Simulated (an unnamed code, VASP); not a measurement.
P: VASP beside the unnamed code

```xyz
4
Lattice="3.2351 0.0000 0.0000 0.0000 34.3516 0.0000 0.0000 0.0000 4.3704" Properties=species:S:1:pos:R:3 pbc="T T T"
P     0.0000   33.2890    2.5317
P     0.0000    1.0627    1.8386
P     1.6176    1.0627    0.3465
P     1.6176   33.2890    4.0238
```

Alike in both runs: task single point; functional PBEsol; k mesh 8 × 1 × 6; occupations gaussian, width 0.02 eV; no spin polarisation.

|  | VASP | unnamed code |
| --- | --- | --- |
| version | VASP 6.6.1 | unnamed code |
| potentials or method | VASP PAW PBE potentials, release 64 (P) | scalar-relativistic, plane waves, PAW |
| plane-wave cutoff (eV) | 520 | 420 |
| valence electrons in the cell | 20 | 20 |

The unnamed code gave:

| Quantity | Value |
| --- | --- |
| gap on the k mesh at the Fermi level (eV) | 0.54 |
| least direct gap on the mesh (eV) | 0.54 |
| rms of the force components (eV/Å) | 0.002 |

Task: Which values does VASP return?

Result: gap on the k mesh at the Fermi level (eV): 0.55; least direct gap on the mesh (eV): 0.55; rms of the force components (eV/Å): 0.014.

VASP's potentials were made for PBE, not for PBEsol. Atom by atom the forces differ by 0.014 eV/Å (rms over components).

Run times:

- unnamed code: 30 s of wall time on 1 thread of an Intel Xeon Platinum 8259CL (Skylake/Cascade Lake), started by `dft run input.yaml --threads 1 --pin off --max-ram 2560MiB --backend cpu --events-out ev --progress --plain --runs-dir out`.

Each time is that of a single run on a host shared with other jobs, which can slow it. A time includes anything else that the run computed. The unnamed code was a development build.
